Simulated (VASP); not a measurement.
# C in VASP: a series of runs, part 2 of 2

VASP 6.6.1. Earlier steps stand in the parts before.

**4. Single point, LDA (volume 5.373 Å^3 an atom, c/a of the conventional cell 0.9762)**

INCAR reads:

```
SYSTEM = C
PREC = Accurate
ENCUT = 910
EDIFF = 1E-6
ISMEAR = 0
SIGMA = 0.05
LREAL = .False.
LASPH = .True.
NELM = 120
ALGO = Normal
ISIF = 2
LWAVE = .False.
LCHARG = .False.
GGA = CA
NBANDS = 11
GGA_COMPAT = .False.
```

KPOINTS reads:

```
Automatic mesh
0
Gamma
  12 12 12
  0 0 0
```

POSCAR reads:

```
C
1.0
    0.0000000000      1.7656014592      1.7235801445
    1.7656014592      0.0000000000      1.7235801445
    1.7656014592      1.7656014592      0.0000000000
C
2
Direct
    0.5000000000      0.5000000000      0.5000000000
    0.7500000000      0.7500000000      0.7500000000
```

Potentials or basis: VASP PAW LDA potentials, release 64 (C_h).

On the command line:

```bash
$ cat potpaw_LDA.64/C_h/POTCAR > POTCAR
$ mpirun -np 1 vasp_std > vasp.out
```

OUTCAR:

```text
SYSTEM = C
   PREC = Accurate
   ENCUT = 910
   EDIFF = 1E-6
   ISMEAR = 0
   LREAL = .False.
   LASPH = .True.
   NELM = 120
   ISIF = 2
   GGA = CA

 ion  position               nearest neighbor table
   1  0.500  0.500  0.500-   2 1.52   2 1.52   2 1.52   2 1.52
   2  0.750  0.750  0.750-   1 1.52   1 1.52   1 1.52   1 1.52

  LATTYP: Found a body centered tetragonal cell.
 ALAT       =     2.4969375293
 C/A-ratio  =     1.3805552796

[... 524 lines left out ...]

 [... further k-points ...]

------------------------ aborting loop because EDIFF is reached ----------------------------------------

  FORCE on cell =-STRESS in cart. coord.  units (eV):
  Direction    XX          YY          ZZ          XY          YZ          ZX
  --------------------------------------------------------------------------------------
  -------------------------------------------------------------------------------------
  Total        0.3376756      0.3376756      1.8809277      0.0000000      0.0000000      0.0000000
  in kB       50.3458213     50.3458213    280.4373490      0.0000000      0.0000000      0.0000000
  external PRESSURE =     127.0429972 kB  Pullay stress =       0.0000000 kB

 VOLUME and BASIS-vectors are now :
 -----------------------------------------------------------------------------
  energy-cutoff  :      910.00
  volume of cell :       10.75
      direct lattice vectors                 reciprocal lattice vectors
     0.000000000  1.765601459  1.723580145    -0.283189616  0.283189616  0.290093850
     1.765601459  0.000000000  1.723580145     0.283189616 -0.283189616  0.290093850
     1.765601459  1.765601459  0.000000000     0.283189616  0.283189616 -0.290093850

 POSITION                                       TOTAL-FORCE (eV/Angst)
 -----------------------------------------------------------------------------------
      1.76560      1.76560      1.72358         0.000000      0.000000      0.000000
      2.64840      2.64840      2.58537         0.000000      0.000000      0.000000
 -----------------------------------------------------------------------------------
    total drift:                                0.000000      0.000000      0.000000

  FREE ENERGIE OF THE ION-ELECTRON SYSTEM (eV)
  ---------------------------------------------------
  free  energy   TOTEN  =       -20.2423287586 eV

  energy  without entropy=      -20.2423287586  energy(sigma->0) =      -20.24232876
```

OSZICAR:

```text
N       E                     dE             d eps       ncg     rms          rms(c)
DAV:   1     0.115739932552E+02    0.11574E+02   -0.67887E+03  3618   0.111E+03
DAV:   2    -0.201325785393E+02   -0.31707E+02   -0.30470E+02  5105   0.175E+02
DAV:   3    -0.211235434254E+02   -0.99096E+00   -0.98788E+00  4282   0.256E+01
DAV:   4    -0.211258521927E+02   -0.23088E-02   -0.23087E-02  3894   0.143E+00
DAV:   5    -0.211258548684E+02   -0.26757E-05   -0.26757E-05  4146   0.508E-02    0.524E+00
DAV:   6    -0.204727671271E+02    0.65309E+00   -0.34666E-01  3728   0.416E+00    0.279E+00
DAV:   7    -0.202423941062E+02    0.23037E+00   -0.41487E-01  3994   0.451E+00    0.363E-01
DAV:   8    -0.202423427830E+02    0.51323E-04   -0.92928E-03  3902   0.896E-01    0.308E-02
DAV:   9    -0.202423276237E+02    0.15159E-04   -0.43768E-05  4079   0.545E-02    0.144E-02
DAV:  10    -0.202423288403E+02   -0.12166E-05   -0.34674E-06  4061   0.172E-02    0.318E-03
DAV:  11    -0.202423287586E+02    0.81659E-07   -0.17898E-07  2020   0.411E-03
   1 F= -.20242329E+02 E0= -.20242329E+02  d E =-.612417E-27
```

stdout:

```text
POSCAR found type information on POSCAR C
 POSCAR found :  1 types and       2 ions
 scaLAPACK will be used
 LDA part: xc-table for (Slater(with rela. corr.)+CA(PZ))
 , standard interpolation
 POSCAR, INCAR and KPOINTS ok, starting setup
 FFT: planning ... GRIDC
 FFT: planning ... GRID_SOFT
 FFT: planning ... GRID
 WAVECAR not read
 entering main loop
```

It took 14 s on 1 thread of Intel Xeon Platinum 8375C at 2.90GHz (Ice Lake), shared host; peak memory 0.15 GiB.

What came out:

```yaml
Free_energy: -20.2423 eV
Pressure: 12.7 GPa
Band_gap_on_the_k_mesh: 3.64 eV, indirect (least direct gap 5.26 eV)
```

Levels at points of the mesh, in eV from the valence-band top:
| k point | band 2 | band 3 | band 4 | band 5 | band 6 | band 7 |
| --- | --- | --- | --- | --- | --- | --- |
| (0.00, 0.00, 0.00) | -0.37 | -0.37 | 0.00 | 5.26 | 5.56 | 5.56 |
| (0.50, 0.00, 0.00) | -14.22 | -3.40 | -2.95 | 8.25 | 8.31 | 9.70 |
| (0.50, 0.50, 0.00) | -12.98 | -7.12 | -7.12 | 4.20 | 4.20 | 17.29 |
| (0.50, 0.00, 0.50) | -13.38 | -6.74 | -6.74 | 4.79 | 4.79 | 17.14 |

Caveat: the cutoff is under 1.25 times the usual one of these potentials, so pressure, stress and relaxed cells hold a basis-set (Pulay) error. A k mesh can miss the band edges.

**5. Single point, LDA (volume 5.241 Å^3 an atom, c/a of the conventional cell 1.0000)**

INCAR reads:

```
PREC = Accurate ; ENCUT = 910
EDIFF = 1E-6 ; ISMEAR = 0
SIGMA = 0.05 ; LREAL = F
LASPH = T ; NELM = 120
ALGO = Normal ; ISIF = 2
LWAVE = F ; LCHARG = F
NBANDS = 11 ; GGA_COMPAT = F
```

KPOINTS reads:

```
regular mesh
0
Gamma
  12 12 12
```

POSCAR reads:

```
C
1.0
    0.0000000000      1.7370196039      1.7370196039
    1.7370196039      0.0000000000      1.7370196039
    1.7370196039      1.7370196039      0.0000000000
C
2
Direct
    0.5000000000      0.5000000000      0.5000000000
    0.7500000000      0.7500000000      0.7500000000
```

On the command line:

```bash
$ cat potpaw_LDA.64/C_h/POTCAR > POTCAR
$ mpirun -np 1 vasp_std > vasp.out
```

Wall time 8.3 s (1 thread of AMD EPYC 9R45 (Zen 5), shared host); peak memory 0.1 GiB.

It converged, with:

- Free energy: -20.2221 eV
- Pressure: 26.0 GPa
- Band gap on the k mesh: 4.33 eV, indirect (least direct gap 5.77 eV)

Levels at points of the mesh, in eV from the valence-band top:
| k point | band 1 | band 2 | band 3 | band 4 | band 5 | band 6 | band 7 | band 8 |
| --- | --- | --- | --- | --- | --- | --- | --- | --- |
| (0.00, 0.00, 0.00) | -22.40 | 0.00 | 0.00 | 0.00 | 5.77 | 5.77 | 5.77 | 15.40 |
| (0.50, 0.00, 0.00) | -16.09 | -14.27 | -3.00 | -3.00 | 8.72 | 8.72 | 10.12 | 16.12 |
| (0.50, 0.50, 0.00) | -13.19 | -13.19 | -6.78 | -6.78 | 4.89 | 4.89 | 17.85 | 17.85 |

Caveat: the cutoff is under 1.25 times the usual one of these potentials, so pressure, stress and relaxed cells hold a basis-set (Pulay) error. A k mesh can miss the band edges.

**6. Summary**

| potentials or basis | cell | cutoff (eV) | second run | gap on the mesh (eV) | pressure (GPa) |
| --- | --- | --- | --- | --- | --- |
| VASP PAW LDA potentials, release 64 (C) | a = 2.519, b = 2.519, c = 2.457 Å, angles 60.8, 60.8, 58.4°, 2 atoms | 520 | - | 3.58 | 1.7 |
| VASP PAW LDA potentials, release 64 (C) | a = 2.551, b = 2.551, c = 2.457 Å, angles 61.2, 61.2, 57.6°, 2 atoms | 520 | - | 3.23 | -8.9 |
| VASP PAW LDA potentials, release 64 (C_h) | a = 2.467, b = 2.467, c = 2.497 Å, angles 59.6, 59.6, 60.8°, 2 atoms | 910 | hard_potentials | 3.64 | 12.7 |
| VASP PAW LDA potentials, release 64 (C_h) | a = 2.457 Å, angles 60.0°, 2 atoms | 910 | hard_potentials | 4.33 | 26.0 |

Alike in all rows: task single point; level LDA; no spin polarisation; k mesh 12 × 12 × 12; smearing gaussian 0.05 eV.

Caveats: the cutoff is under 1.25 times the usual one of these potentials, so pressure, stress and relaxed cells hold a basis-set (Pulay) error (some runs).

Absolute energies hang on the potentials; compare differences alone.
